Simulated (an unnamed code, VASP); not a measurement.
**KBr in VASP and in the unnamed code**

```
K Br
1.0
     0.00000    3.34603    3.34603
     3.34603    0.00000    3.34603
     3.34603    3.34603    0.00000
K Br
1 1
Cartesian
  0.0000 0.0000 0.0000
  3.3460 3.3460 3.3460
```

Alike in both runs: functional PBE; k mesh 6 × 6 × 6; occupations gaussian, width 0.02 eV; no spin polarisation.

The unnamed code relaxed the structure, and its values are those at the end. VASP's run is a single point on that final structure, the one shown.

```csv
,VASP,unnamed code
version,VASP 6.6.1,unnamed code
potentials or method,"VASP PAW PBE potentials, release 64 (K_sv, Br), cutoff 500 eV","scalar-relativistic, plane waves, PAW"
valence electrons in the cell,16,16
```

|  | VASP | unnamed code | unnamed code less VASP |
| --- | --- | --- | --- |
| gap on the k mesh at the Fermi level (eV) | 4.33 | 4.33 | +0.001 |
| least direct gap on the mesh (eV) | 4.33 | 4.33 | +0.001 |
| pressure (GPa) | 0.1 | 0.1 | -0.03 |

With one functional, cell and mesh, what is left measures potentials, basis and numerics.

Cost of the runs:

|  | VASP | unnamed code |
| --- | --- | --- |
| wall time | not given | 4.4 s |
| run on | 1 core | 1 thread |
| processor | Intel Xeon Platinum 8375C (Ice Lake) | Arm Neoverse V2 |
| launch command | `mpirun -np 1 vasp_std > vasp.out` | `dft run input.yaml --threads 1 --pin off --max-ram 2560MiB --backend cpu --events-out ev --progress --plain --runs-dir out` |

Each run was timed once on a shared host, so it is rough. The unnamed code's time covers its whole relaxation, of 4 steps. The unnamed code was a development build.
